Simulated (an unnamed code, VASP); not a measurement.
## W2C: VASP beside the unnamed code

```
C W
1.0
     4.74657    0.00000    0.00000
     0.00000    5.22748    0.00000
     0.00000    0.00000   21.10552
C W
5 10
Direct
  0.50000 0.75000 0.35536
  0.00000 0.25000 0.42944
  0.00000 0.75000 0.49977
  0.50000 0.25000 0.57385
  0.50000 0.75000 0.64418
  0.75547 0.08104 0.35582
  0.24453 0.41896 0.35582
  0.25547 0.91896 0.42898
  0.74453 0.58104 0.42898
  0.25547 0.41896 0.50023
  0.74453 0.08104 0.50023
  0.75547 0.58104 0.57339
  0.24453 0.91896 0.57339
  0.75547 0.08104 0.64464
  0.24453 0.41896 0.64464
```

Alike in both runs: task single point; functional PBE; k mesh 7 × 7 × 1; occupations gaussian, width 0.1 eV; no spin polarisation.

```csv
,VASP,unnamed code
version,VASP 6.6.1,unnamed code
potentials or method,"VASP PAW PBE potentials, release 64 (C, W_sv), cutoff 520 eV","scalar-relativistic, plane waves, PAW"
valence electrons in the cell,160,160
```

```csv
,VASP,unnamed code,unnamed code less VASP
gap on the k mesh at the Fermi level (eV),none,none,-
rms of the force components (eV/Å),0.852,0.857,+0.0046
```

A gap of «none» marks a metal or a gap that the smearing closes. The unnamed code's warnings: xc potential rough in thin density.

Neither program's run includes spin-orbit coupling.

Run times:

|  | VASP | unnamed code |
| --- | --- | --- |
| wall time | not given | 109 s |
| run on | 1 MPI rank | 2 threads |
| processor | AMD EPYC 7R13 (Zen 3) | Arm Neoverse V1 |
| GPUs | 1 NVIDIA H100 GPU | none |
| launch command | `mpirun -np 1 vasp_std > vasp.out` | `dft run input.yaml --threads 2 --pin off --max-ram 5120MiB --backend cpu --events-out ev --progress --plain --runs-dir out` |

Each time is that of a single run on a shared host, so it is rough. A time includes anything else that the run computed. The unnamed code was a development build. These times show the scale of the cost.
